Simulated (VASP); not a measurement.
## H2W8C8N: single point with PBE

H2W8C8N, a slab with vacuum:

```
W C N H
1.0
     5.68928    0.00000    0.00000
     0.00000    5.58776    0.00000
     0.00000    0.00000   17.10588
W C N H
8 8 1 2
Cartesian
  0.0000 0.0000 1.0000
  1.4406 -0.0004 3.5132
  0.0000 2.7939 1.0000
  1.4395 2.7984 3.5127
  2.8446 0.0000 1.0000
  4.1999 0.0112 3.4547
  2.8446 2.7939 1.0000
  4.2350 2.7982 3.5151
  0.0204 1.3947 2.6297
  2.5363 1.4104 4.7427
  -0.0732 4.1947 2.6424
  1.7462 4.1897 5.1588
  2.8465 1.3914 2.5125
  3.8372 1.5130 5.2203
  2.7679 4.1920 2.5150
  3.0225 4.1875 4.7483
  4.4047 1.1609 6.4070
  3.9002 0.5278 7.0242
  5.4195 1.1208 6.4514
```

* Program: VASP 6.6.1
* Task: single point
* Functional: PBE
* Potentials or basis: VASP PAW PBE potentials, release 64 (W_sv, C, N, H)
* Cutoff: 520 eV
* k mesh: 4 × 4 × 1
* Occupations: fermi-dirac, width 0.05 eV
* Spin: no spin polarisation

| Item | Value |
| --- | --- |
| Largest force | 1.107 eV/Å |
| Band gap on the k mesh | zero (an odd number of electrons rules out a gap without spin polarisation) |

Forces in eV/Å, atoms in the order of the input:
```
W    0.092 -0.053  0.855
W   -0.031  0.017  0.017
W   -0.033  0.031  1.084
W   -0.034 -0.010  0.009
W    0.017 -0.043 -1.052
W    0.036  0.000  0.035
W   -0.076  0.059 -1.103
W    0.032  0.006  0.016
C   -0.009  0.002 -0.011
C   -0.028 -0.008  0.016
C    0.010 -0.002 -0.002
C   -0.074  0.001  0.073
C   -0.015  0.008  0.000
C    0.028  0.011  0.016
C    0.002  0.000  0.004
C    0.071 -0.004  0.008
N    0.030 -0.054  0.038
H    0.014  0.026 -0.007
H   -0.031  0.013  0.005
```

Levels at points of the mesh, in eV from the Fermi level:
| k point | band 72 | band 73 | band 74 | band 75 | band 76 | band 77 | band 78 | band 79 |
| --- | --- | --- | --- | --- | --- | --- | --- | --- |
| (0.00, 0.00, 0.00) | -0.46 | -0.20 | -0.19 | 0.02 | 0.30 | 0.57 | 0.64 | 0.79 |
| (0.50, 0.00, 0.00) | -0.95 | -0.60 | -0.22 | -0.13 | -0.12 | -0.07 | 0.32 | 0.80 |
| (0.00, 0.50, 0.00) | -1.19 | -0.62 | -0.37 | -0.26 | 0.05 | 0.16 | 0.63 | 0.69 |
| (0.50, 0.50, 0.00) | -1.19 | -0.72 | -0.48 | -0.43 | -0.33 | -0.30 | 0.09 | 0.27 |

It took 9.3 min on 2 MPI ranks on AMD EPYC 7R13 Processor (Zen 3) (shared host), peak memory 0.68 GiB a rank.

Caveat: there is no dipole correction, which matters where the two faces differ; spin-orbit coupling is left out, which moves the levels of the heavy elements; an odd number of electrons without spin polarisation forces a metal; a magnetic or distorted state may lie lower.
